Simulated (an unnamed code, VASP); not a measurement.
# Rb3Si2 in VASP and in the unnamed code

Contents of INCAR:

```
SYSTEM = Rb3Si2
ALGO = Normal ; EDIFF = 1E-6
EDIFFG = -0.04 ; ENCUT = 600
GGA = PE ; IBRION = 2
ISIF = 3 ; ISMEAR = 0
LASPH = .TRUE. ; LCHARG = .FALSE.
LREAL = .FALSE. ; LWAVE = .FALSE.
NELM = 80 ; NSW = 90
PREC = Accurate ; SIGMA = 0.1
```

Contents of KPOINTS:

```
k-points
0
G
  6 6 2
  0 0 0
```

File POSCAR:

```
Rb3Si2
1.0
    4.1213552600      0.0000000000      0.0000000000
   -2.0606776300      3.5691983500      0.0000000000
    0.0000000000      0.0000000000      7.5102464600
Rb Si
3 2
Direct
    0.5000000000      0.0000000000      0.5000000000
    0.0000000000      0.5000000000      0.5000000000
    0.5000000000      0.5000000000      0.5000000000
    0.0000000000      0.0000000000      0.8513043900
    0.0000000000      0.0000000000      0.1486956100
```

Input for the unnamed code:

```yaml
crystal:
  lattice:
    - [4.12135526, 0.0, 0.0]
    - [-2.06067763, 3.56919835, 0.0]
    - [0.0, 0.0, 7.51024646]
  atoms:
    - { symbol: Rb, position: [0.5, 0.0, 0.5] }
    - { symbol: Rb, position: [0.0, 0.5, 0.5] }
    - { symbol: Rb, position: [0.5, 0.5, 0.5] }
    - { symbol: Si, position: [0.0, 0.0, 0.85130439] }
    - { symbol: Si, position: [0.0, 0.0, 0.14869561] }
basis:
  ecutwfc: 420
kpoints:
  mp_grid: { grid: [6, 6, 2] }
hamiltonian:
  xc: pbe
scf:
  occupations: { method: gaussian, width: 0.1 }
  lower_state_search: "off"
output:
  forces: true
  stress: true
  eigenvalues: true
relax:
  adjacent_minimum: "off"
  f_tol: 0.04
  max_steps: 70
  cell: { stress_tol: 0.4 }
```

Alike in both runs: task relaxation of cell and atoms; functional PBE; k mesh 6 × 6 × 2; occupations gaussian, width 0.1 eV; no spin polarisation.

|  | VASP | unnamed code |
| --- | --- | --- |
| version | VASP 6.6.1 | unnamed code |
| potentials or method | VASP PAW PBE potentials, release 64 (Rb_sv, Si), cutoff 600 eV | scalar-relativistic, plane waves, PAW |
| valence electrons in the cell | 35 | 35 |

|  | VASP | unnamed code | unnamed code less VASP |
| --- | --- | --- | --- |
| gap on the k mesh at the Fermi level, each at its own relaxed structure (eV) | none | none | - |
| relaxed volume (Å³/atom) | 43.79 | 43.77 | -0.015 |
| relaxed length of the cell vector where the two differ most in proportion (Å) | 4.770 | 4.769 | -0.0015 |

A gap of «none» marks a metal or a gap that the smearing closes.

The k mesh is coarse, so the values compare programs but aren't converged. Noted on VASP's run: the volume moved by over 15 %.

Time and hardware:

|  | VASP | unnamed code |
| --- | --- | --- |
| wall time | not given | 65 s |
| run on | 1 core | 1 thread |
| processor | Intel Xeon Platinum 8488C (Sapphire Rapids) | AMD EPYC 7R43 (Zen 3) |
| launch command | `mpirun -np 1 vasp_std > vasp.out` | `dft run input.yaml --threads 1 --pin off --max-ram 2048MiB --backend cpu --events-out ev --progress --plain --runs-dir out` |

Each run was timed once on a host shared with other jobs, which can slow it. The unnamed code's time covers its whole relaxation, of 28 steps. The unnamed code was a development build. These times show the scale of the cost.
